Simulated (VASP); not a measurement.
Input of a VASP 6.6.1 run:

INCAR

```
SYSTEM = Si3N4
  PREC = Accurate
  ENCUT = 520
  EDIFF = 1E-6
  ISMEAR = 0
  SIGMA = 0.02
  LREAL = .FALSE.
  LASPH = .TRUE.
  NELM = 60
  ALGO = Normal
  ISIF = 2
  LWAVE = .FALSE.
  LCHARG = .TRUE.
  GGA = PS
  LELF = .TRUE.
  LVHAR = .TRUE.
  NBANDS = 45
```

KPOINTS

```
Automatic mesh
0
G
  6 6 6
  0 0 0
```

POSCAR

```
Si3N4
1.0
   -3.1276542805      3.1276542805      3.1276542805
    3.1276542805     -3.1276542805      3.1276542805
    3.1276542805      3.1276542805     -3.1276542805
Si N
6 8
Direct
    0.2500000000      0.1250000000      0.8750000000
    0.8750000000      0.2500000000      0.1250000000
    0.7500000000      0.3750000000      0.6250000000
    0.6250000000      0.7500000000      0.3750000000
    0.1250000000      0.8750000000      0.2500000000
    0.3750000000      0.6250000000      0.7500000000
    0.5500448044      0.5500448044      0.5500448044
    0.4499551956      0.5000000000      0.0000000000
    0.5000000000      0.0000000000      0.9499551956
    0.0000000000      0.4499551956      0.5000000000
    0.9499551956      0.5000000000      0.0000000000
    0.0500448044      0.0500448044      0.0500448044
    0.0000000000      0.9499551956      0.5000000000
    0.5000000000      0.0000000000      0.4499551956
```

Potentials or basis: VASP PAW PBE potentials, release 64 (Si, N).

The run is started by

```bash
$ cat potpaw_PBE.64/Si/POTCAR potpaw_PBE.64/N/POTCAR > POTCAR
$ mpirun -np 1 vasp_std > vasp.out
```

Q: What does it give for the pressure?

A: 28.9 GPa.

Q: Estimate the band gap on the k mesh.

A: 4.03 eV (least direct gap 4.28 eV).

Caveat: the cell stands under pressure; the PAW data sets were made with another functional, which shifts forces and pressure a little. A k mesh can miss the band edges.

Time and hardware: the PBEsol single point behind this (14 atoms in its input) needed 51 s on one MPI rank of AMD EPYC 9R45 (Zen 5). The host was shared, so the time is rough.
